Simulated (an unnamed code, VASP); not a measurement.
## Al3Cu: VASP beside the unnamed code

File INCAR:

```
PREC = Accurate ; ENCUT = 520
EDIFF = 1E-7 ; ISMEAR = 0
SIGMA = 0.15 ; LREAL = F
LASPH = T ; NELM = 80
ALGO = Fast ; ISIF = 2
LWAVE = F ; LCHARG = F
NBANDS = 18
```

KPOINTS

```
Automatic mesh
0
Gamma
  12 12 12
```

File POSCAR:

```
Al3Cu
1.0
    3.6279839618      0.0000000000      0.0000000000
    0.0000000000      3.6279839618      0.0000000000
    0.0000000000      0.0000000000      4.3521295606
Al Cu
3 1
Direct
    0.0000000000      0.5000000000      0.5000000000
    0.5000000000      0.0000000000      0.5000000000
    0.5000000000      0.5000000000      0.0000000000
    0.0000000000      0.0000000000      0.0000000000
```

Input for the unnamed code:

```yaml
crystal:
  lattice:
    - [3.6279839618, 0.0, 0.0]
    - [0.0, 3.6279839618, 0.0]
    - [0.0, 0.0, 4.3521295606]
  atoms:
    - { symbol: Al, position: [0.0, 0.5, 0.5] }
    - { symbol: Al, position: [0.5, 0.0, 0.5] }
    - { symbol: Al, position: [0.5, 0.5, 0.0] }
    - { symbol: Cu, position: [0.0, 0.0, 0.0] }
basis:
  ecutwfc: 520.0
kpoints:
  mp_grid: { grid: [12, 12, 12] }
hamiltonian:
  xc: lda
  pseudopotentials: { kind: paw, paw: { folder: soft_1 } }
scf:
  occupations: { method: gaussian, width: 0.15 }
output:
  forces: true
  stress: true
  eigenvalues: true
```

Alike in both runs: task single point; functional LDA; k mesh 12 × 12 × 12; occupations gaussian, width 0.15 eV; no spin polarisation.

```csv
,VASP,unnamed code
version,VASP 6.6.1,unnamed code
potentials or method,"VASP PAW LDA potentials, release 64 (Al, Cu), cutoff 520 eV","scalar-relativistic, plane waves, PAW"
valence electrons in the cell,20,28
```

|  | VASP | unnamed code | unnamed code less VASP |
| --- | --- | --- | --- |
| gap on the k mesh at the Fermi level (eV) | none | none | - |
| pressure (GPa) | 2.9 | 2.6 | -0.30 |
| traceless stress, the component that is largest in VASP (GPa) | -11.97 | -11.92 | +0.054 |

LDA's correlation is that of Perdew and Zunger in VASP and of Perdew and Wang (1992) in the unnamed code. A gap of «none» marks a metal or a gap that the smearing closes. VASP's potentials hold 20 valence electrons a cell and the unnamed code's 28, so a difference there can come from the potentials and not from the codes.

Cost of the runs:

- unnamed code: 18 s of wall time on 2 threads of an Arm Neoverse N1, started by `dft run input.yaml --threads 2 --pin off --max-ram 4096MiB --backend cpu --events-out ev --progress --plain --runs-dir out`.

Each time is that of a single run on a shared host, so it is rough. A run may also have computed things that aren't shown. The unnamed code was a development build. These times show the scale of the cost.
